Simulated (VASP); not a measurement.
A run of VASP 6.6.1 is set up as follows.

File INCAR:

```
SYSTEM = InAs
PREC = Accurate ; ENCUT = 400
EDIFF = 1E-6 ; ISMEAR = 0
SIGMA = 0.05 ; LREAL = .FALSE.
LASPH = .TRUE. ; NELM = 120
ALGO = Normal ; ISIF = 2
LWAVE = .FALSE. ; LCHARG = .FALSE.
LDIPOL = .TRUE. ; IDIPOL = 3
DIPOL = 0.5 0.5 0.366 ; GGA = PE
IVDW = 12 ; NBANDS = 26
GGA_COMPAT = .FALSE. ; NELMDL = -8
```

File KPOINTS:

```
Automatic mesh
0
G
  6 6 1
  0 0 0
```

File POSCAR:

```
InAs
1.0
    4.3353559979      0.0000000000      0.0000000000
   -2.1676779990      3.7545284287      0.0000000000
    0.0000000000      0.0000000000     18.8390615430
In As
2 2
Direct
    0.3333333333      0.6666666667      0.2744048986
    0.1111111111      0.8888888889      0.4925437247
    0.6666666667      0.3333333333      0.2388654015
    0.4444444444      0.5555555556      0.4570042277
```

Potentials or basis: VASP PAW PBE potentials, release 64 (In_d, As).

Run with:

```console
$ cat potpaw_PBE.64/In_d/POTCAR potpaw_PBE.64/As/POTCAR > POTCAR
$ mpirun -np 1 vasp_std > vasp.out
```

Task: Predict the dispersion energy per atom.

Result: -0.192 eV.

Task: Predict the largest force.

Result: 0.338 eV/Å.

Forces in eV/Å, atoms in the order of the input:
```
In   0.032 -0.018  0.336
In   0.052 -0.030 -0.012
As   0.079 -0.046 -0.061
As  -0.163  0.094 -0.263
```

Caveat: the cell differs from its parent crystal (layers slid over each other).

Cost: the PBE+D3(BJ) single point behind this (4 atoms in its input) took 2.5 min (wall time) on one MPI rank of Intel Xeon 8481C. The host was shared with other jobs, which can slow a run.
